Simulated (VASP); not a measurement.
Input of a VASP 6.6.1 run:

INCAR

```
SYSTEM = Si16C16F
  PREC = Accurate
  ENCUT = 520
  EDIFF = 1E-6
  ISMEAR = -1
  SIGMA = 0.01
  LREAL = Auto
  LASPH = .TRUE.
  NELM = 120
  ALGO = Normal
  ISIF = 2
  LWAVE = .FALSE.
  LCHARG = .TRUE.
  GGA = PE
  LELF = .TRUE.
  LVHAR = .TRUE.
  NELECT = 136.0
  NBANDS = 90
  GGA_COMPAT = .FALSE.
```

KPOINTS

```
Automatic mesh
0
G
  1 1 1
  0 0 0
```

File POSCAR:

```
Si16C16F
1.0
    6.1879230300      0.0000000600      0.0000000000
   -3.0939615600      5.3588985100      0.0000000000
    0.0000000000      0.0000000000     10.1287833600
Si C F
16 16 1
Direct
    0.3337696734      0.1671600131      0.9444143795
    0.1669301553      0.3340028802      0.4366119492
    0.0018947940      0.0011723223      0.6882485980
    0.0032016362      0.0018802427      0.1887501434
    0.3361059948      0.6683583877      0.9374909072
    0.1669625857      0.8334752332      0.4366018989
    0.0004429221      0.5004933837      0.6797564610
    0.0004557371      0.5005207327      0.1868782886
    0.8325977630      0.1647955700      0.9374878897
    0.6674755295      0.3340128829      0.4366172909
    0.4997092709      0.0012429230      0.6882313001
    0.4991446297      0.0018944822      0.1887423358
    0.8325604307      0.6683624627      0.9375096729
    0.6671121668      0.8338344890      0.4385178457
    0.4996802232      0.4990086371      0.6882272344
    0.4990966640      0.4978019556      0.1887545925
    0.3337686793      0.1671515975      0.7524793165
    0.1669928416      0.3339670582      0.2496061883
    0.0018774045      0.0011877786      0.4988617318
    0.0102273520      0.0054034681      0.0050818881
    0.3232273153      0.6619097985      0.7414524218
    0.1670533298      0.8335948419      0.2495935518
    0.0004398262      0.5004930098      0.4926953712
    0.0003978262      0.5005248947     -0.0006056137
    0.8390703298      0.1776719421      0.7414420956
    0.6674149149      0.3340059595      0.2496126545
    0.4997552541      0.0012298175      0.4988627345
    0.4955829069      0.0054010835      0.0050468577
    0.8389860243      0.6618106553      0.7414644368
    0.6671385939      0.8338717832      0.2491575411
    0.4997272739      0.4990758641      0.4988621978
    0.4954892904      0.4907271237      0.0050810574
   -0.3328378491     -0.1661487052      0.8684254399
```

Potentials or basis: VASP PAW PBE potentials, release 64 (Si, C, F).

Command:

```bash
$ cat potpaw_PBE.64/Si/POTCAR potpaw_PBE.64/C/POTCAR potpaw_PBE.64/F/POTCAR > POTCAR
$ mpirun -np 1 vasp_gam > vasp.out
```

Predict the largest force.

0.049 eV/Å.

Forces in eV/Å, atoms in the order of the input:
```
Si   0.000  0.003  0.017
Si  -0.004  0.000  0.004
Si  -0.003  0.000  0.003
Si   0.003  0.002  0.006
Si  -0.034 -0.019  0.016
Si  -0.002 -0.005  0.005
Si   0.000 -0.004  0.007
Si   0.002  0.000 -0.002
Si  -0.001  0.046  0.016
Si   0.003  0.003  0.003
Si   0.006 -0.003  0.007
Si  -0.004  0.002  0.004
Si   0.034 -0.022  0.014
Si   0.002  0.001  0.007
Si   0.000  0.006  0.008
Si  -0.001  0.000  0.006
C   -0.002 -0.002 -0.008
C   -0.002 -0.001 -0.001
C   -0.008 -0.003 -0.005
C    0.000 -0.006 -0.009
C    0.005  0.002 -0.003
C   -0.002  0.000  0.000
C    0.002  0.001 -0.012
C    0.004 -0.001 -0.001
C   -0.003  0.005 -0.005
C   -0.003 -0.006 -0.005
C    0.005 -0.007 -0.006
C    0.000 -0.002 -0.001
C    0.001  0.005 -0.005
C    0.002 -0.001 -0.005
C   -0.001  0.003 -0.007
C    0.003  0.003 -0.008
F   -0.001 -0.001 -0.039
```

Caveat: the k points lie up to 1.17 Å⁻¹ apart, too coarse for converged energies, forces and pressures; the cell carries a net charge on a neutralising background, which shifts energy and pressure.

Run time: the PBE single point behind this (33 atoms in its input) took 87 s of wall time on one MPI rank of Intel Xeon 8481C. The host was shared with other jobs.
